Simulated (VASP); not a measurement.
# ScAl3N4 (P-1) in VASP: notebook

The runs below take ScAl3N4 through single point, relaxation of cell and atoms, with PBEsol.

Program: VASP 6.6.1. These are calculated values, not measurements. Logs are shortened: lines on timing, memory, paths and dates and some standing lists are left out, and cuts for length are marked.

### Step 1. The cell of the first run

The typed cell holds 16 atoms: a = 5.852 Å, b = 5.413 Å, c = 6.858 Å, α = 108.63°, β = 89.92°, γ = 122.52°.

### Step 2. Single point, PBEsol

File INCAR:

```
SYSTEM = ScAl3N4
PREC     = Accurate       ! precision mode
ENCUT    = 600            ! plane-wave cutoff, eV
EDIFF    = 1E-6           ! SCF threshold, eV
ISMEAR   = 0              ! smearing method
SIGMA    = 0.02           ! smearing width, eV
LREAL    = .False.        ! projectors in reciprocal space
LASPH    = .True.         ! aspherical terms in the spheres
NELM     = 120            ! most SCF steps
ALGO     = Normal         ! electronic algorithm
ISIF     = 2              ! what is computed and relaxed
LWAVE    = .False.        ! write WAVECAR
LCHARG   = .False.        ! write CHGCAR
GGA      = PS             ! functional
NBANDS   = 54             ! bands
GGA_COMPAT= .False.
```

File KPOINTS:

```
regular mesh
0
Gamma
  4 4 2
  0 0 0
```

File POSCAR:

```
ScAl3N4
1.0
    5.0697972049     -2.9220749810     -0.0111668969
   -3.3873453012     -0.0331710253     -4.2215442753
    3.4332970438      5.9367103839      0.0073025404
Sc Al N
2 6 8
Direct
    0.3278908664      0.0024775237     -0.0049522808
    0.9221091336      0.4975224763      0.1299522808
    0.8277933998     -0.0061592536      0.2563122214
    0.3356712195      0.0055869283      0.5031063748
    0.8364246626      0.0003829140      0.7417252218
    0.4135753374      0.4996170860      0.3832747782
    0.9143287805      0.4944130717      0.6218936252
    0.4222066002      0.5061592536      0.8686877786
    0.5678679000      0.5126176296      0.1303939060
    0.0870468762      0.4932661746      0.3910830710
    0.5908989616      0.5037010204      0.6238537315
    0.0842911024      0.4909035568      0.8573169429
    0.6821321000     -0.0126176296     -0.0053939060
    0.1657088976      0.0090964432      0.2676830571
    0.6591010384     -0.0037010204      0.5011462685
    0.1629531238      0.0067338254      0.7339169290
```

Potentials or basis: VASP PAW PBE potentials, release 64 (Sc_sv, Al, N).

The run is started by

```bash
> cat potpaw_PBE.64/Sc_sv/POTCAR potpaw_PBE.64/Al/POTCAR potpaw_PBE.64/N/POTCAR > POTCAR
> mpirun -np 1 vasp_std > vasp.out
```

OUTCAR:

```text
SYSTEM = ScAl3N4
   PREC = Accurate
   ENCUT = 600
   EDIFF = 1E-6
   ISMEAR = 0
   LREAL = .False.
   LASPH = .True.
   NELM = 120
   ISIF = 2
   GGA = PS

 ion  position               nearest neighbor table
   1  0.328  0.002  0.995-  16 2.05  14 2.09  13 2.12   9 2.16  12 2.16   7 2.89   8 2.89   8 2.89
                             2 2.92   6 2.93   2 2.93   5 3.35   4 3.38
   2  0.922  0.498  0.130-  10 2.05  12 2.09   9 2.12  13 2.16  14 2.16   4 2.89   3 2.89   3 2.89
                             1 2.92   5 2.93   1 2.93   6 3.35   7 3.38
   3  0.828  0.994  0.256-  14 1.93  15 1.95  13 1.97   9 2.04  10 2.11   7 2.84   6 2.88   2 2.89
                             2 2.89   6 2.90   8 2.91   5 3.32   4 3.36
   4  0.336  0.006  0.503-  16 1.88  14 1.91  15 1.92  11 2.11  10 2.17   8 2.84   6 2.85   7 2.85
                             6 2.88   2 2.89   7 2.91   5 3.34   3 3.36   1 3.38
   5  0.836  0.000  0.742-  16 1.89  15 1.94  13 1.96  12 2.07  11 2.10   6 2.84   7 2.85   7 2.88
                             8 2.88   8 2.90   2 2.93   3 3.32   4 3.34   1 3.35
   6  0.414  0.500  0.383-  10 1.89  11 1.94   9 1.96  14 2.07  15 2.10   5 2.84   4 2.85   4 2.88
                             3 2.88   3 2.90   1 2.93   8 3.32   7 3.34   2 3.35
   7  0.914  0.494  0.622-  10 1.88  12 1.91  11 1.92  15 2.11  16 2.17   3 2.84   5 2.85   4 2.85
                             5 2.88   1 2.89   4 2.91   6 3.34   8 3.36   2 3.38
   8  0.422  0.506  0.869-  12 1.93  11 1.95   9 1.97  13 2.04  16 2.11   4 2.84   5 2.88   1 2.89
                             1 2.89   5 2.90   3 2.91   6 3.32   7 3.36
   9  0.568  0.513  0.130-   6 1.96   8 1.97   3 2.04   2 2.12   1 2.16
  10  0.087  0.493  0.391-   7 1.88   6 1.89   2 2.05   3 2.11   4 2.17
  11  0.591  0.504  0.624-   7 1.92   6 1.94   8 1.95   5 2.10   4 2.11
  12  0.084  0.491  0.857-   7 1.91   8 1.93   5 2.07   2 2.09   1 2.16
  13  0.682  0.987  0.995-   5 1.96   3 1.97   8 2.04   1 2.12   2 2.16
  14  0.166  0.009  0.268-   4 1.91   3 1.93   6 2.07   1 2.09   2 2.16
  15  0.659  0.996  0.501-   4 1.92   5 1.94   3 1.95   6 2.10   7 2.11
  16  0.163  0.007  0.734-   4 1.88   5 1.89   1 2.05   8 2.11   7 2.17

  LATTYP: Found a triclinic cell.
 ALAT       =     5.4126374878
 B/A-ratio  =     1.0811037901
 C/A-ratio  =     1.2670340904
 COS(alpha) =     0.0014583786
 COS(beta)  =     0.3194387425
 COS(gamma) =     0.5376578794

  Lattice vectors:

 A1 = (   3.3873453012,   0.0331710253,   4.2215442753)
 A2 = (   5.0697972049,  -2.9220749810,  -0.0111668969)
 A3 = (   3.4332970438,   5.9367103839,   0.0073025404)

Analysis of symmetry for initial positions (statically):
=====================================================================
 Subroutine PRICEL returns:
 Original cell was already a primitive cell.

 Routine SETGRP: Setting up the symmetry group for a
 triclinic supercell.

 Subroutine GETGRP returns: Found  2 space group operations
 (whereof  1 operations were pure point group operations)
 out of a pool of  2 trial point group operations.

The static configuration has the point symmetry C_1 .
 The point group associated with its full space group is S_2 .

Analysis of symmetry for dynamics (positions and initial velocities):
=====================================================================
 Subroutine PRICEL returns:
 Original cell was already a primitive cell.

 Routine SETGRP: Setting up the symmetry group for a
 triclinic supercell.

 Subroutine GETGRP returns: Found  2 space group operations
 (whereof  1 operations were pure point group operations)
 out of a pool of  2 trial point group operations.

The dynamic configuration has the point symmetry C_1 .
 The point group associated with its full space group is S_2 .

 Subroutine INISYM returns: Found  2 space group operations
 (whereof  1 operations are pure point group operations),
 and found     1 'primitive' translations

----------------------------------------------------------------------------------------

                                     Primitive cell

  volume of cell :     169.5615

  direct lattice vectors                    reciprocal lattice vectors
     5.069797205 -2.922074981 -0.011166897     0.147803865 -0.085332343 -0.117926553
    -3.387345301 -0.033171025 -4.221544275    -0.000265131  0.000444450 -0.236670893
     3.433297044  5.936710384  0.007302540     0.072748231  0.126444982 -0.059366353

  length of vectors
     5.851622902  5.412637488  6.857996216     0.207447013  0.236671458  0.157496040

  position of ions in fractional coordinates (direct lattice)
     0.327890866  0.002477524  0.995047719
     0.922109134  0.497522476  0.129952281
     0.827793400  0.993840746  0.256312221
     0.335671220  0.005586928  0.503106375
     0.836424663  0.000382914  0.741725222
     0.413575337  0.499617086  0.383274778
[... 8 lines left out ...]
     0.659101038  0.996298980  0.501146269
     0.162953124  0.006733825  0.733916929

  ion indices of the primitive-cell ions
   primitive index   ion index
                 1           1
                 2           2
                 3           3
                 4           4
                 5           5
                 6           6
[... 8 lines left out ...]
                15          15
                16          16

----------------------------------------------------------------------------------------

 KPOINTS: regular mesh

Automatic generation of k-mesh.
 Grid dimensions read from file:
 generate k-points for:    4    4    2

 Generating k-lattice:

  Cartesian coordinates                     Fractional coordinates (reciprocal lattice)
     0.036950966 -0.021333086 -0.029481638     0.250000000  0.000000000  0.000000000
    -0.000066283  0.000111113 -0.059167723     0.000000000  0.250000000  0.000000000
     0.036374116  0.063222491 -0.029683177    -0.000000000  0.000000000  0.500000000

  Length of vectors
     0.051861753  0.059167865  0.078748020

  Shift w.r.t. Gamma in fractional coordinates (k-lattice)
     0.000000000  0.000000000  0.000000000

 Subroutine IBZKPT returns following result:
 ===========================================

 Found     20 irreducible k-points:

 Following reciprocal coordinates:
            Coordinates               Weight
  0.000000  0.000000  0.000000      1.000000
  0.250000  0.000000  0.000000      2.000000
  0.500000  0.000000  0.000000      1.000000
  0.000000  0.250000  0.000000      2.000000
  0.250000  0.250000 -0.000000      2.000000
  0.500000  0.250000 -0.000000      2.000000
[... 12 lines left out ...]
  0.250000  0.500000  0.500000      2.000000
  0.500000  0.500000  0.500000      1.000000
   k-points           NKPTS =     20   k-points in BZ     NKDIM =     20   number of bands    NBANDS=     54
   number of dos      NEDOS =    301   number of ions     NIONS =     16
   total plane-waves  NPLWV = 129024
   dimension x,y,z NGX =    48 NGY =   48 NGZ =   56
   dimension x,y,z NGXF=    96 NGYF=   96 NGZF=  112
   ions per type =               2   6   8
   NGX,Y,Z   is equivalent  to a cutoff of  13.64, 14.74, 13.58 a.u.
   NGXF,Y,Z  is equivalent  to a cutoff of  27.27, 29.49, 27.15 a.u.
 SYSTEM =  ScAl3N4
   PREC   = accura    normal or accurate (medium, high low for compatibility)
   ISTART =      0    job   : 0-new  1-cont  2-samecut
   ICHARG =      2    charge: 1-file 2-atom 10-const
   ISPIN  =      1    spin polarized calculation?
   LNONCOLLINEAR =      F non collinear calculations
   LSORBIT =      F    spin-orbit coupling
   LASPH  =      T    aspherical Exc in radial PAW
   ENCUT  =  600.0 eV  44.10 Ry    6.64 a.u.  11.69 10.81 13.70*2*pi/ulx,y,z
   NELM   =    120;   NELMIN=  2; NELMDL= -5     # of ELM steps
   EDIFF  = 0.1E-05   stopping-criterion for ELM
   LREAL  =      F    real-space projection
   EDIFFG = 0.1E-04   stopping-criterion for IOM
   NSW    =      0    number of steps for IOM
   IBRION =     -1    ionic relax: 0-MD 1-quasi-New 2-CG
   NFREE  =      0    steps in history (QN), initial steepest desc. (CG)
   ISIF   =      2    stress and relaxation
   ISYM   =      2    0-nonsym 1-usesym 2-fastsym
   POTIM  = 0.5000    time-step for ionic-motion
   TEBEG  =    0.0;   TEEND  =   0.0 temperature during run
   PSTRESS=    0.0 pullay stress
   NELECT =      80.0000    total number of electrons
   NUPDOWN=      -1.0000    fix difference up-down
   EMIN   =  10.00;   EMAX   =-10.00  energy-range for DOS
   EFERMI =   0.00;   METHOD = LEGACY
   ISMEAR =     0;   SIGMA  =   0.02  broadening in eV -4-tet -1-fermi 0-gaus
   EFERMI_NEDOS =   21; number of points for ismear=-14 and -15
   IALGO  =     38    algorithm
   IMIX   =      4    mixing-type and parameters
     AMIX     =   0.40;   BMIX     =  1.00
     AMIX_MAG =   1.60;   BMIX_MAG =  1.00
  volume/ion in A,a.u.               =      10.60        71.52
  Fermi-wavevector in a.u.,A,eV,Ry     =   1.274468  2.408396 22.099532  1.624270
  Thomas-Fermi vector in A             =   2.407235
   LORBIT       =      0    0 simple, 1 ext, 2 COOP (PROOUT), +10 PAW based schemes
   GGA     = PS    functional components
   LHFCALC =     F    Hartree Fock is set to
   AEXX    =    0.0000 exact exchange contribution
   IVDW    =     0    specifies the selected vdW correction
   LEPSILON=     F    determine dielectric tensor
   LRPA    =     F    only Hartree local field effects (RPA)
 non-spin polarized calculation
 Gauss-broadening in eV      SIGMA  =   0.02
  energy-cutoff  :      600.00
  volume of cell :      169.56
 maximum number of plane-waves:      5672
 NGX is ok and might be reduce to    48

 number of electron      79.9999998 magnetization

 Free energy of the ion-electron system (eV)
  ---------------------------------------------------
  ext. energy  EPLUGINS =         0.00000000
  ---------------------------------------------------
  free energy    TOTEN  =      -130.11128583 eV

  energy without entropy =     -130.11128583  energy(sigma->0) =     -130.11128583

 E-fermi :   7.0693     XC(G=0): -11.3634

 val. band max:        6.9231276693   @ k =   0.0000   0.0000   0.0000
 cond. band min:       9.1620637761   @ k =   0.0000   0.2500   0.0000
 fundamental gap:      2.2389361068
 Fermi energy:         7.0693259585

 k-point     1 :       0.0000    0.0000    0.0000
  band No.  band energies     occupation
      1     -40.8814      2.00000
      2     -40.7960      2.00000
      3     -20.0606      2.00000
      4     -19.8252      2.00000
      5     -19.7779      2.00000
      6     -19.7532      2.00000
[... 44 lines left out ...]
     51      12.6221      0.00000
     52      13.0864      0.00000

 k-point     2 :       0.2500    0.0000    0.0000
  band No.  band energies     occupation
      1     -40.8690      2.00000
      2     -40.8086      2.00000
      3     -20.0114      2.00000
      4     -19.8190      2.00000
      5     -19.7953      2.00000
      6     -19.7252      2.00000
[... 44 lines left out ...]
     51      12.7603      0.00000
     52      13.2125      0.00000
[... 933 lines left out ...]
     51      12.9276      0.00000
     52      13.1809      0.00000

 k-point    20 :       0.5000    0.5000    0.5000
  band No.  band energies     occupation
      1     -40.8811      2.00000
      2     -40.7962      2.00000
      3     -20.0623      2.00000
      4     -19.8355      2.00000
      5     -19.7772      2.00000
      6     -19.7559      2.00000
[... 44 lines left out ...]
     51      13.0048      0.00000
     52      13.2610      0.00000
 [bands above 52 left out]

------------------------ aborting loop because EDIFF is reached ----------------------------------------

  FORCE on cell =-STRESS in cart. coord.  units (eV):
  Direction    XX          YY          ZZ          XY          YZ          ZX
  --------------------------------------------------------------------------------------
  -------------------------------------------------------------------------------------
  Total        0.1696516      0.1677310      0.2693551      0.0215572     -0.0237091      0.0131627
  in kB        1.6030289      1.5848808      2.5451220      0.2036931     -0.2240257      0.1243740
  external PRESSURE =       1.9110106 kB  Pullay stress =       0.0000000 kB

 VOLUME and BASIS-vectors are now :
 -----------------------------------------------------------------------------
  energy-cutoff  :      600.00
  volume of cell :      169.56
      direct lattice vectors                 reciprocal lattice vectors
     5.069797205 -2.922074981 -0.011166897     0.147803865 -0.085332343 -0.117926553
    -3.387345301 -0.033171025 -4.221544275    -0.000265131  0.000444450 -0.236670893
     3.433297044  5.936710384  0.007302540     0.072748231  0.126444982 -0.059366353

 POSITION                                       TOTAL-FORCE (eV/Angst)
 -----------------------------------------------------------------------------------
      5.07024      4.94911     -0.00685         0.011686      0.005038      0.000726
      3.43579     -1.93949     -2.10966        -0.011686     -0.005038     -0.000726
      1.71026     -0.93019     -4.20291        -0.001682     -0.000003     -0.001058
      3.41017      2.00576     -0.02366         0.002039     -0.003520     -0.001363
      6.78577      1.95930     -0.00554        -0.003026      0.003200      0.001880
      1.72026      1.05032     -2.11098         0.003026     -0.003200     -0.001880
[... 8 lines left out ...]
      1.68728      1.01617     -4.20962        -0.000913      0.000922      0.000140
      3.32308      3.88067     -0.02489        -0.041820     -0.025216      0.000865
 -----------------------------------------------------------------------------------
    total drift:                               -0.000000      0.000000     -0.000000

  FREE ENERGIE OF THE ION-ELECTRON SYSTEM (eV)
  ---------------------------------------------------
  free  energy   TOTEN  =      -130.1112858313 eV

  energy  without entropy=     -130.1112858313  energy(sigma->0) =     -130.11128583
```

Wall time 10 min (1 thread of Oxide Virtual Turin-like, shared host); peak memory 0.42 GiB.

Results:

```yaml
Free_energy: -130.1113 eV
Pressure: 0.2 GPa
Largest_force: 0.061 eV/Å
Band_gap_on_the_k_mesh: 2.24 eV (least direct gap 2.66 eV)
```

Forces on the atoms (eV/Å):
```
Sc   0.012  0.005  0.001
Sc  -0.012 -0.005 -0.001
Al  -0.002  0.000 -0.001
Al   0.002 -0.004 -0.001
Al  -0.003  0.003  0.002
Al   0.003 -0.003 -0.002
Al  -0.002  0.004  0.001
Al   0.002  0.000  0.001
N   -0.036  0.023 -0.041
N    0.042  0.025 -0.001
N    0.001 -0.001  0.000
N   -0.001 -0.044  0.041
N    0.036 -0.023  0.041
N    0.001  0.044 -0.041
N   -0.001  0.001  0.000
N   -0.042 -0.025  0.001
```

Stress tensor (GPa, compression positive):
```
 0.16  0.02  0.01
 0.02  0.16 -0.02
 0.01 -0.02  0.25
```

Levels at points of the mesh, in eV from the valence-band top:
```tsv
k point	band 38	band 39	band 40	band 41	band 42	band 43
(0.00, 0.00, 0.00)	-1.36	-1.19	0.00	2.66	3.00	3.23
(0.50, 0.00, 0.00)	-1.34	-1.08	-0.93	2.72	3.12	3.20
(0.00, 0.50, 0.00)	-1.32	-1.16	-1.07	2.73	2.76	2.91
(0.50, 0.50, 0.00)	-1.22	-1.09	-1.04	2.82	2.98	3.65
(0.00, 0.00, 0.50)	-1.02	-0.78	-0.74	2.87	3.37	3.43
(0.50, 0.00, 0.50)	-1.34	-1.23	-1.13	2.89	2.91	3.13
(0.00, 0.50, 0.50)	-1.65	-1.45	-1.30	2.40	2.44	3.12
(0.50, 0.50, 0.50)	-1.35	-1.24	-1.15	2.79	3.10	3.54
```

Caveat: the k points lie up to 0.49 Å⁻¹ apart; the PAW data sets were made with another functional, which shifts forces and pressure a little.

### Step 3. Single point, PBEsol

This run uses another cell than the first one, of 11.37 Å³/atom.

File INCAR:

```
SYSTEM = ScAl3N4
PREC     = Accurate       ! precision mode
ENCUT    = 600            ! plane-wave cutoff, eV
EDIFF    = 1E-6           ! SCF threshold, eV
ISMEAR   = 0              ! smearing method
SIGMA    = 0.1            ! smearing width, eV
LREAL    = .FALSE.        ! projectors in reciprocal space
LASPH    = .TRUE.         ! aspherical terms in the spheres
NELM     = 120            ! most SCF steps
ALGO     = Normal         ! electronic algorithm
ISIF     = 2              ! what is computed and relaxed
LWAVE    = .FALSE.        ! write WAVECAR
LCHARG   = .FALSE.        ! write CHGCAR
GGA      = PS             ! functional
NBANDS   = 54             ! bands
GGA_COMPAT= .FALSE.
```

File KPOINTS:

```
regular mesh
0
G
  4 4 4
  0 0 0
```

File POSCAR:

```
ScAl3N4
1.0
    4.8322500000     -2.7899008383      0.0000000000
   -3.2215000000      0.0000000000     -5.0615000000
    3.2215000000      5.5798016766      0.0000000000
Sc Al N
2 6 8
Direct
    0.3333333300      0.0000000000      0.0000000000
    0.9166666700      0.5000000000      0.1250000000
    0.8333333300      0.0000000000      0.2500000000
    0.3333333300      0.0000000000      0.5000000000
    0.8333333300      0.0000000000      0.7500000000
    0.4166666700      0.5000000000      0.3750000000
    0.9166666700      0.5000000000      0.6250000000
    0.4166666700      0.5000000000      0.8750000000
    0.5833333300      0.5000000000      0.1250000000
    0.0833333300      0.5000000000      0.3750000000
    0.5833333300      0.5000000000      0.6250000000
    0.0833333300      0.5000000000      0.8750000000
    0.6666666700      0.0000000000      0.0000000000
    0.1666666700      0.0000000000      0.2500000000
    0.6666666700      0.0000000000      0.5000000000
    0.1666666700      0.0000000000      0.7500000000
```

Potentials or basis: VASP PAW PBE potentials, release 64 (Sc_sv, Al, N).

The run is started by

```bash
> cat potpaw_PBE.64/Sc_sv/POTCAR potpaw_PBE.64/Al/POTCAR potpaw_PBE.64/N/POTCAR > POTCAR
> mpirun -np 1 vasp_std > vasp.out
```

It took 18 min on 1 thread of Oxide Virtual Turin-like, shared host; peak memory 0.52 GiB.

Results (log left out):

```yaml
Free_energy: -125.6487 eV
Pressure: 7.9 GPa
Largest_force: 4.435 eV/Å
Band_gap_on_the_k_mesh: 2.22 eV
```

Forces in eV/Å, atoms in the order of the input:
```
Sc  -0.310 -0.065  0.050
Sc   0.310  0.065 -0.050
Al   0.235  0.099 -0.085
Al  -0.187  0.207 -0.097
Al   0.109 -0.309  0.133
Al  -0.109  0.309 -0.133
Al   0.187 -0.207  0.097
Al  -0.235 -0.099  0.085
N   -3.847  2.205  0.083
N    3.666  2.167  0.028
N    0.181 -0.077 -0.016
N   -0.020 -4.272 -0.100
N    3.847 -2.205 -0.083
N    0.020  4.272  0.100
N   -0.181  0.077  0.016
N   -3.666 -2.167 -0.028
```

Stress tensor (GPa, compression positive):
```
 19.39  -0.15  -0.20
 -0.15  19.41   0.38
 -0.20   0.38 -15.13
```

Levels at points of the mesh, in eV from the valence-band top:
```tsv
k point	band 38	band 39	band 40	band 41	band 42	band 43
(0.00, 0.00, 0.00)	-1.56	-1.45	0.00	2.22	3.10	3.33
(0.50, 0.00, 0.00)	-1.37	-1.29	-1.05	3.22	3.61	4.00
(0.50, 0.50, 0.00)	-1.31	-1.14	-1.08	3.42	3.52	3.59
(0.00, 0.50, 0.00)	-1.69	-1.46	-1.33	3.50	3.57	3.82
(0.00, 0.00, 0.50)	-1.52	-0.77	-0.67	3.42	3.72	3.73
(0.50, 0.00, 0.50)	-1.37	-1.19	-1.11	3.58	3.94	4.07
(0.50, 0.50, 0.50)	-1.27	-1.25	-1.24	3.55	3.66	3.77
(0.00, 0.50, 0.50)	-1.90	-1.63	-1.49	2.89	3.09	4.40
```

Caveat: the stress differs along the axes, from -15 to 19 GPa; the PAW data sets were made with another functional, which shifts forces and pressure a little. A k mesh can miss the band edges.

[end of part 1 of 2]
